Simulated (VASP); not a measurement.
# Mg (Im-3m) in VASP: further runs, part 2 of 2

VASP 6.6.1.

## Step 3: Relaxation of cell and atoms, PBEsol, target pressure 12 GPa, at which the enthalpy is minimised

This run uses another cell than the first one, of 15.28 Å³/atom.

INCAR reads:

```
PREC = Accurate
ENCUT = 600
EDIFF = 1E-7
ISMEAR = 0
SIGMA = 0.1
LREAL = F
LASPH = T
NELM = 120
ALGO = Normal
ISIF = 3
LWAVE = F
LCHARG = F
GGA = PS
IBRION = 2
NSW = 70
EDIFFG = -0.004
PSTRESS = 120.0
GGA_COMPAT = F
NELMIN = 4
```

KPOINTS reads:

```
Automatic mesh
0
Gamma
  20 20 20
```

POSCAR reads:

```
Mg
1.0
   -1.5631094579      1.5631094579      1.5631094579
    1.5631094579     -1.5631094579      1.5631094579
    1.5631094579      1.5631094579     -1.5631094579
Mg
1
Direct
    0.0000000000      0.0000000000      0.0000000000
```

Potentials or basis: VASP PAW PBE potentials, release 64 (Mg).

Launch:

```bash
$ cat potpaw_PBE.64/Mg/POTCAR > POTCAR
$ mpirun -np 1 vasp_std > vasp.out
```

OUTCAR:

```text
PREC = Accurate
   ENCUT = 600
   EDIFF = 1E-7
   ISMEAR = 0
   LREAL = F
   LASPH = T
   NELM = 120
   ISIF = 3
   GGA = PS
   IBRION = 2
   NSW = 70
   EDIFFG = -0.004
   PSTRESS = 120.0
   NELMIN = 4

 ion  position               nearest neighbor table
   1  0.000  0.000  0.000-

  LATTYP: Found a body centered cubic cell.
 ALAT       =     3.1262189158

  Lattice vectors:

 A1 = (  -1.5631094579,   1.5631094579,   1.5631094579)
 A2 = (   1.5631094579,  -1.5631094579,   1.5631094579)
 A3 = (   1.5631094579,   1.5631094579,  -1.5631094579)

Analysis of symmetry for initial positions (statically):
=====================================================================
 Subroutine PRICEL returns:
 Original cell was already a primitive cell.

 Routine SETGRP: Setting up the symmetry group for a
 body centered cubic supercell.

 Subroutine GETGRP returns: Found 48 space group operations
 (whereof 48 operations were pure point group operations)
 out of a pool of 48 trial point group operations.

The static configuration has the point symmetry O_h .

Analysis of symmetry for dynamics (positions and initial velocities):
=====================================================================
 Subroutine PRICEL returns:
 Original cell was already a primitive cell.

 Routine SETGRP: Setting up the symmetry group for a
[... 132 lines left out ...]
   IVDW    =     0    specifies the selected vdW correction
   LEPSILON=     F    determine dielectric tensor
   LRPA    =     F    only Hartree local field effects (RPA)
 conjugate gradient relaxation of ions
 non-spin polarized calculation
 Gauss-broadening in eV      SIGMA  =   0.10
  energy-cutoff  :      600.00
  volume of cell :       15.28
 maximum number of plane-waves:       532
 NGX is ok and might be reduce to    24

--------------------------------------- Ionic step        1  -------------------------------------------

 number of electron       2.0000000 magnetization

 Free energy of the ion-electron system (eV)
  ---------------------------------------------------
  ext. energy  EPLUGINS =         0.00000000
  ---------------------------------------------------
  free energy    TOTEN  =        -1.20126259 eV

  energy without entropy =       -1.20034473  energy(sigma->0) =       -1.20080366

 E-fermi :   5.2065     XC(G=0):  -9.9225

 val. band max:        5.1544052664   @ k =   0.3000   0.2000   0.2000
 cond. band min:       5.2210933744   @ k =   0.3000   0.2500   0.1500
 fundamental gap:      0.0666881080
 Fermi energy:         5.2065490310

 k-point     1 :       0.0000    0.0000    0.0000
  band No.  band energies     occupation
      1      -3.7617      2.00000
      2      21.1312      0.00000
      3      21.1312      0.00000
      4      21.1312      0.00000
      5      23.6527      0.00000
[... 368 lines left out ...]
--------------------------------------- Ionic step        6  -------------------------------------------

 number of electron       2.0000000 magnetization

 Free energy of the ion-electron system (eV)
  ---------------------------------------------------
  ext. energy  EPLUGINS =         0.00000000
  ---------------------------------------------------
  free energy    TOTEN  =        -1.56298375 eV

  energy without entropy =       -1.56173916  energy(sigma->0) =       -1.56236145

 E-fermi :   4.0329     XC(G=0):  -9.3077

 val. band max:        4.0230154871   @ k =   0.4500   0.0000   0.0000
 cond. band min:       4.0642667580   @ k =   0.3000   0.2000   0.2000
 fundamental gap:      0.0412512709
 Fermi energy:         4.0328984644

 k-point     1 :       0.0000    0.0000    0.0000
  band No.  band energies     occupation
      1      -4.0643      2.00000
      2      18.6171      0.00000
      3      18.6171      0.00000
      4      18.6171      0.00000
      5      20.9117      0.00000
[... 216 lines left out ...]
  energy  without entropy=       -1.5617391610  energy(sigma->0) =       -1.56236145

  enthalpy is  TOTEN    =        -0.2033857061 eV   P V=        1.3595980425

 reached required accuracy - stopping structural energy minimisation
```

Run time: 49 s. Hardware: 1 thread of Intel Xeon 8481C, shared host; peak memory 0.17 GiB.

What came out:

```yaml
Free_energy: -1.5630 eV
Relaxed_volume: 18.15 Å³/atom
Relaxed_cell: a = 2.868 Å, b = 2.868 Å, c = 2.868 Å, α = 109.47°, β = 109.47°, γ = 109.47°
Space_group_after_relaxing_to_0.1_Å: Im-3m (No. 229)
Energy_change_on_relaxing_the_run_minimises_the_enthalpy: -361.7 meV/atom
Ionic_steps: 6
Pressure_after_relaxing: 12.0 GPa
Band_gap_on_the_k_mesh: zero (bands 1 and 2 overlap by 4.92 eV)
```

The path:
| step | energy change (eV) | largest force (eV/Å) | pressure (GPa) | volume (Å³) |
| --- | --- | --- | --- | --- |
| 1 | 0.0000 | 0.0000 | 30.51 | 15.28 |
| 2 | -0.4409 | 0.0000 | 6.83 | 19.52 |
| 3 | -0.3604 | 0.0000 | 12.08 | 18.14 |
| 4 | -0.3649 | 0.0000 | 11.81 | 18.20 |
| 5 | -0.3610 | 0.0000 | 12.04 | 18.14 |
| 6 | -0.3617 | 0.0000 | 12.00 | 18.15 |

Final structure:
```
Mg
1.0
    -1.65562    1.65562    1.65562
     1.65562   -1.65562    1.65562
     1.65562    1.65562   -1.65562
Mg
1
Direct
  0.00000 0.00000 0.00000
```

Caveat: the cell is relaxed towards a set pressure, so the run minimises the enthalpy, not the energy; the volume moved by over 15 % at a fixed basis, so the end points are rough; the PAW data sets were made with another functional, which shifts forces and pressure a little.

The gap in the log of VASP goes by the Fermi energy; the results here count the filled bands.